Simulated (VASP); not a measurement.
# Nb20H (a cell with a defect) in VASP: single point with LDA

Aim: the single point of Nb20H (a cell with a defect) with LDA.

All numbers are computed with VASP 6.6.1; they aren't measurements. Logs are shortened: lines on timing, memory, paths and dates and some standing lists are left out, and cuts for length are marked.

### 1 The cell of the first run

The cell holds a defect, 21 atoms: a = 7.078 Å, b = 7.078 Å, c = 7.078 Å, α = 80.92°, β = 80.92°, γ = 80.92°.

### 2 Single point, LDA

INCAR

```
SYSTEM = Nb20H
PREC     = Accurate       ! precision mode
ENCUT    = 400            ! plane-wave cutoff, eV
EDIFF    = 1E-6           ! SCF threshold, eV
ISMEAR   = 0              ! smearing method
SIGMA    = 0.1            ! smearing width, eV
LREAL    = .FALSE.        ! projectors in reciprocal space
LASPH    = .TRUE.         ! aspherical terms in the spheres
NELM     = 120            ! most SCF steps
ALGO     = Normal         ! electronic algorithm
ISIF     = 2              ! what is computed and relaxed
LWAVE    = .FALSE.        ! write WAVECAR
LCHARG   = .FALSE.        ! write CHGCAR
GGA      = CA             ! functional
NBANDS   = 146            ! bands
GGA_COMPAT= .FALSE.
```

KPOINTS

```
Automatic mesh
0
G
  3 3 3
  0 0 0
```

POSCAR

```
Nb20H
1.0
   -4.8714952684     -4.8714952684      1.6238317561
   -4.8714952684      1.6238317561     -4.8714952684
    1.6238317561     -4.8714952684     -4.8714952684
Nb H
20 1
Direct
    0.8011455590      0.7866345113      0.7909668567
    0.4016208868      0.8995362324      0.8998215144
    0.9010501516      0.3982138836      0.8995024235
    0.9007599737      0.8995661924      0.3985710943
    0.5976780823      0.5972049729      0.5962059470
    0.1996652355      0.6984527465      0.6976501696
    0.7010626536      0.1990729943      0.7001855615
    0.3006464482      0.3005101964      0.8012755910
    0.7008387388      0.7004621604      0.1986312306
    0.3004087697      0.8021907412      0.2999401251
    0.8010546013      0.3022122816      0.3010843938
    0.4001181142      0.4025284624      0.4016210408
   -0.0007135899      0.4988044463      0.4977136621
    0.4990237424      0.0004336040      0.5026691324
    0.1010804533      0.0990694691      0.6006782392
    0.4994009982      0.5020901623      0.0000218311
    0.1006575955      0.6018001842      0.0986135105
    0.5921752647      0.1073744243      0.1120657970
    0.2003697420      0.2048041607      0.2041312154
    0.0087591587      0.0013198104      0.0026250564
    0.7662893002      0.9927881346     -0.0723471502
```

Potentials or basis: VASP PAW LDA potentials, release 64 (Nb_sv, H).

On the command line:

```bash
$ cat potpaw_LDA.64/Nb_sv/POTCAR potpaw_LDA.64/H/POTCAR > POTCAR
$ mpirun -np 1 vasp_std > vasp.out
```

OUTCAR:

```text
SYSTEM = Nb20H
   PREC = Accurate
   ENCUT = 400
   EDIFF = 1E-6
   ISMEAR = 0
   LREAL = .FALSE.
   LASPH = .TRUE.
   NELM = 120
   ISIF = 2
   GGA = CA

 ion  position               nearest neighbor table
   1  0.801  0.787  0.791-  21 1.84   3 2.75   5 2.76   4 2.78   6 2.79   2 2.83   9 2.85   7 2.89
                            20 2.97
   2  0.402  0.900  0.900-  20 2.77  14 2.79  16 2.79  10 2.81   8 2.82   1 2.83   6 2.84  18 2.86

   3  0.901  0.398  0.900-   1 2.75  20 2.80   7 2.81   8 2.81  11 2.82  13 2.82  17 2.82  16 2.83

   4  0.901  0.900  0.399-   1 2.78  20 2.80  10 2.81   9 2.81  13 2.82  15 2.82  11 2.83  14 2.83

   5  0.598  0.597  0.596-  12 2.75   1 2.76   6 2.80   9 2.80   7 2.81  13 2.82  14 2.83  16 2.83

   6  0.200  0.698  0.698-   1 2.79  10 2.80   5 2.80   8 2.80  13 2.81  15 2.81  17 2.81   2 2.84

   7  0.701  0.199  0.700-  14 2.80   3 2.81   5 2.81  11 2.81  15 2.81   8 2.82   1 2.89  18 2.89

   8  0.301  0.301  0.801-   6 2.80   3 2.81  16 2.81  12 2.81   7 2.82   2 2.82  15 2.82  19 2.83

   9  0.701  0.700  0.199-   5 2.80  11 2.80  16 2.81   4 2.81  17 2.81  10 2.82   1 2.85  18 2.86

  10  0.300  0.802  0.300-   6 2.80   4 2.81  14 2.81  12 2.81   2 2.81   9 2.82  17 2.82  19 2.83
[... 9 lines left out ...]
  15  0.101  0.099  0.601-  19 2.79  14 2.80   7 2.81   6 2.81  13 2.82  20 2.82   8 2.82   4 2.82

  16  0.499  0.502  0.000-  18 2.78   2 2.79  17 2.80   9 2.81   8 2.81  12 2.82   3 2.83   5 2.83

  17  0.101  0.602  0.099-  19 2.80  20 2.80  16 2.80   9 2.81  13 2.81   6 2.81  10 2.82   3 2.82

  18  0.592  0.107  0.112-  21 1.84  19 2.75  14 2.75  11 2.78  16 2.78   9 2.86   2 2.86   7 2.89
                            20 2.94
  19  0.200  0.205  0.204-  18 2.75  12 2.79  15 2.79  20 2.80  17 2.80  11 2.80  10 2.83   8 2.83

  20  0.009  0.001  0.003-  21 1.89   2 2.77   4 2.80  19 2.80  17 2.80   3 2.80  15 2.82  18 2.94
                             1 2.97
  21  0.766  0.993  0.928-   1 1.84  18 1.84  20 1.89

  LATTYP: Found a trigonal (rhomboedric) cell.
 ALAT       =     7.0781185263
 COS(alpha) =     0.1578947368

  Lattice vectors:

 A1 = (  -4.8714952684,  -4.8714952684,   1.6238317561)
 A2 = (  -4.8714952684,   1.6238317561,  -4.8714952684)
 A3 = (   1.6238317561,  -4.8714952684,  -4.8714952684)

Analysis of symmetry for initial positions (statically):
=====================================================================
 Subroutine PRICEL returns:
 Original cell was already a primitive cell.

 Routine SETGRP: Setting up the symmetry group for a
 trigonal (rhombohedral) supercell.

 Subroutine GETGRP returns: Found  1 space group operations
 (whereof  1 operations were pure point group operations)
 out of a pool of 12 trial point group operations.

The static configuration has the point symmetry C_1 .

Analysis of symmetry for dynamics (positions and initial velocities):
=====================================================================
 Subroutine PRICEL returns:
 Original cell was already a primitive cell.

 Routine SETGRP: Setting up the symmetry group for a
 trigonal (rhombohedral) supercell.

 Subroutine GETGRP returns: Found  1 space group operations
 (whereof  1 operations were pure point group operations)
 out of a pool of 12 trial point group operations.

The dynamic configuration has the point symmetry C_1 .

 Subroutine INISYM returns: Found  1 space group operations
 (whereof  1 operations are pure point group operations),
 and found     1 'primitive' translations

----------------------------------------------------------------------------------------

                                     Primitive cell

  volume of cell :     342.5414

  direct lattice vectors                    reciprocal lattice vectors
    -4.871495268 -4.871495268  1.623831756    -0.092374102 -0.092374102  0.061582735
    -4.871495268  1.623831756 -4.871495268    -0.092374102  0.061582735 -0.092374102
     1.623831756 -4.871495268 -4.871495268     0.061582735 -0.092374102 -0.092374102

  length of vectors
     7.078118526  7.078118526  7.078118526     0.144424314  0.144424314  0.144424314

  position of ions in fractional coordinates (direct lattice)
     0.801145559  0.786634511  0.790966857
     0.401620887  0.899536232  0.899821514
     0.901050152  0.398213884  0.899502424
     0.900759974  0.899566192  0.398571094
     0.597678082  0.597204973  0.596205947
     0.199665235  0.698452747  0.697650170
[... 13 lines left out ...]
     0.008759159  0.001319810  0.002625056
     0.766289300  0.992788135  0.927652850

  ion indices of the primitive-cell ions
   primitive index   ion index
                 1           1
                 2           2
                 3           3
                 4           4
                 5           5
                 6           6
[... 13 lines left out ...]
                20          20
                21          21

----------------------------------------------------------------------------------------

 KPOINTS: Automatic mesh

Automatic generation of k-mesh.
 Grid dimensions read from file:
 generate k-points for:    3    3    3

 Generating k-lattice:

  Cartesian coordinates                     Fractional coordinates (reciprocal lattice)
    -0.030791367 -0.030791367  0.020527578     0.333333333  0.000000000  0.000000000
    -0.030791367  0.020527578 -0.030791367     0.000000000  0.333333333  0.000000000
     0.020527578 -0.030791367 -0.030791367     0.000000000  0.000000000  0.333333333

  Length of vectors
     0.048141438  0.048141438  0.048141438

  Shift w.r.t. Gamma in fractional coordinates (k-lattice)
     0.000000000  0.000000000  0.000000000

 Subroutine IBZKPT returns following result:
 ===========================================

 Found     14 irreducible k-points:

 Following reciprocal coordinates:
            Coordinates               Weight
  0.000000  0.000000  0.000000      1.000000
  0.333333 -0.000000 -0.000000      2.000000
 -0.000000  0.333333  0.000000      2.000000
 -0.000000 -0.000000  0.333333      2.000000
  0.333333  0.333333 -0.000000      2.000000
 -0.333333  0.000000 -0.333333      2.000000
  0.000000  0.333333  0.333333      2.000000
 -0.333333  0.333333  0.000000      2.000000
  0.333333  0.000000 -0.333333      2.000000
  0.000000 -0.333333  0.333333      2.000000
  0.333333  0.333333  0.333333      2.000000
 -0.333333  0.333333  0.333333      2.000000
  0.333333 -0.333333  0.333333      2.000000
  0.333333  0.333333 -0.333333      2.000000
   k-points           NKPTS =     14   k-points in BZ     NKDIM =     14   number of bands    NBANDS=    146
   number of dos      NEDOS =    301   number of ions     NIONS =     21
   total plane-waves  NPLWV = 110592
   dimension x,y,z NGX =    48 NGY =   48 NGZ =   48
   dimension x,y,z NGXF=    96 NGYF=   96 NGZF=   96
   ions per type =              20   1
   NGX,Y,Z   is equivalent  to a cutoff of  11.27, 11.27, 11.27 a.u.
   NGXF,Y,Z  is equivalent  to a cutoff of  22.55, 22.55, 22.55 a.u.
 SYSTEM =  Nb20H
   PREC   = accura    normal or accurate (medium, high low for compatibility)
   ISTART =      0    job   : 0-new  1-cont  2-samecut
   ICHARG =      2    charge: 1-file 2-atom 10-const
   ISPIN  =      1    spin polarized calculation?
   LNONCOLLINEAR =      F non collinear calculations
   LSORBIT =      F    spin-orbit coupling
   LASPH  =      T    aspherical Exc in radial PAW
   ENCUT  =  400.0 eV  29.40 Ry    5.42 a.u.  11.54 11.54 11.54*2*pi/ulx,y,z
   NELM   =    120;   NELMIN=  2; NELMDL= -5     # of ELM steps
   EDIFF  = 0.1E-05   stopping-criterion for ELM
   LREAL  =      F    real-space projection
   EDIFFG = 0.1E-04   stopping-criterion for IOM
   NSW    =      0    number of steps for IOM
   IBRION =     -1    ionic relax: 0-MD 1-quasi-New 2-CG
   NFREE  =      0    steps in history (QN), initial steepest desc. (CG)
   ISIF   =      2    stress and relaxation
   ISYM   =      2    0-nonsym 1-usesym 2-fastsym
   POTIM  = 0.5000    time-step for ionic-motion
   TEBEG  =    0.0;   TEEND  =   0.0 temperature during run
   PSTRESS=    0.0 pullay stress
   NELECT =     261.0000    total number of electrons
   NUPDOWN=      -1.0000    fix difference up-down
   EMIN   =  10.00;   EMAX   =-10.00  energy-range for DOS
   EFERMI =   0.00;   METHOD = LEGACY
   ISMEAR =     0;   SIGMA  =   0.10  broadening in eV -4-tet -1-fermi 0-gaus
   EFERMI_NEDOS =   21; number of points for ismear=-14 and -15
   IALGO  =     38    algorithm
   IMIX   =      4    mixing-type and parameters
     AMIX     =   0.40;   BMIX     =  1.00
     AMIX_MAG =   1.60;   BMIX_MAG =  1.00
  volume/ion in A,a.u.               =      16.31       110.08
  Fermi-wavevector in a.u.,A,eV,Ry     =   1.495262  2.825636 30.420022  2.235809
  Thomas-Fermi vector in A             =   2.607429
   LORBIT       =      0    0 simple, 1 ext, 2 COOP (PROOUT), +10 PAW based schemes
   GGA     = CA    functional components
   LHFCALC =     F    Hartree Fock is set to
   AEXX    =    0.0000 exact exchange contribution
   IVDW    =     0    specifies the selected vdW correction
   LEPSILON=     F    determine dielectric tensor
   LRPA    =     F    only Hartree local field effects (RPA)
 non-spin polarized calculation
 Gauss-broadening in eV      SIGMA  =   0.10
  energy-cutoff  :      400.00
  volume of cell :      342.54
 maximum number of plane-waves:      6243
 NGX is ok and might be reduce to    48

 number of electron     260.9999998 magnetization

 Free energy of the ion-electron system (eV)
  ---------------------------------------------------
  ext. energy  EPLUGINS =         0.00000000
  ---------------------------------------------------
  free energy    TOTEN  =      -229.18355748 eV

  energy without entropy =     -229.05847516  energy(sigma->0) =     -229.12101632

 E-fermi :  11.7928     XC(G=0): -13.0030

 val. band max:       11.7924382057   @ k =  -0.0000  -0.0000   0.3333
 cond. band min:      11.7949621923   @ k =   0.3333   0.0000  -0.3333
 fundamental gap:      0.0025239866
 Fermi energy:        11.7928023226

 k-point     1 :       0.0000    0.0000    0.0000
  band No.  band energies     occupation
      1     -42.2520      2.00000
      2     -42.0603      2.00000
      3     -42.0467      2.00000
      4     -42.0392      2.00000
      5     -42.0218      2.00000
      6     -42.0137      2.00000
[... 2019 lines left out ...]
    141      13.3460      0.00000
    142      13.4107      0.00000
 [bands above 142 left out]

------------------------ aborting loop because EDIFF is reached ----------------------------------------

  FORCE on cell =-STRESS in cart. coord.  units (eV):
  Direction    XX          YY          ZZ          XY          YZ          ZX
  --------------------------------------------------------------------------------------
  -------------------------------------------------------------------------------------
  Total        1.5630808      0.9695715      3.3056858     -0.1335596     -0.8390194     -0.8482634
  in kB        7.3110363      4.5350006     15.4617651     -0.6247015     -3.9243660     -3.9676031
  external PRESSURE =       9.1026007 kB  Pullay stress =       0.0000000 kB

 VOLUME and BASIS-vectors are now :
 -----------------------------------------------------------------------------
  energy-cutoff  :      400.00
  volume of cell :      342.54
      direct lattice vectors                 reciprocal lattice vectors
    -4.871495268 -4.871495268  1.623831756    -0.092374102 -0.092374102  0.061582735
    -4.871495268  1.623831756 -4.871495268    -0.092374102  0.061582735 -0.092374102
     1.623831756 -4.871495268 -4.871495268     0.061582735 -0.092374102 -0.092374102

 POSITION                                       TOTAL-FORCE (eV/Angst)
 -----------------------------------------------------------------------------------
     -6.45047     -6.47861     -6.38435         0.026502     -0.036914     -0.021139
     -4.87742     -4.87927     -8.11340         0.011446     -0.016340     -0.009263
     -4.86872     -8.12475     -4.85866         0.022324     -0.023401      0.009852
     -8.12307     -4.86894     -4.86119         0.009305     -0.013699      0.004812
     -4.85273     -4.84624     -4.84317         0.003222     -0.014649     -0.018018
     -3.24231     -3.23710     -6.47689         0.013263     -0.006593     -0.005647
[... 13 lines left out ...]
     -0.04484     -0.05331     -0.00499         0.030203     -0.006675      0.008761
     -7.06299     -6.63991     -8.11109        -0.298296      0.292143      0.001638
 -----------------------------------------------------------------------------------
    total drift:                               -0.000278      0.000022     -0.000720

  FREE ENERGIE OF THE ION-ELECTRON SYSTEM (eV)
  ---------------------------------------------------
  free  energy   TOTEN  =      -229.1835574832 eV

  energy  without entropy=     -229.0584751550  energy(sigma->0) =     -229.12101632
```

Wall time 18 min (1 thread of Oxide Virtual Turin-like, shared host); peak memory 0.41 GiB.

What came out:

| Item | Value |
| --- | --- |
| Free energy | -229.1836 eV |
| Pressure | 0.9 GPa |
| Largest force | 0.418 eV/Å |
| Band gap on the k mesh | zero (an odd number of electrons rules out a gap without spin polarisation) |

Forces in eV/Å, atoms in the order of the input:
```
Nb   0.027 -0.037 -0.021
Nb   0.011 -0.016 -0.009
Nb   0.022 -0.023  0.010
Nb   0.009 -0.014  0.005
Nb   0.003 -0.015 -0.018
Nb   0.013 -0.007 -0.006
Nb   0.006  0.005 -0.004
Nb   0.020 -0.015  0.002
Nb   0.029 -0.008 -0.003
Nb   0.012 -0.001  0.001
Nb   0.012 -0.008  0.009
Nb   0.000 -0.021 -0.015
Nb   0.012 -0.003  0.013
Nb   0.015 -0.023 -0.009
Nb   0.011 -0.012  0.006
Nb   0.014 -0.016 -0.002
Nb   0.014 -0.015  0.002
Nb   0.027 -0.044  0.016
Nb   0.011 -0.013  0.016
Nb   0.030 -0.007  0.009
H   -0.298  0.292  0.002
```
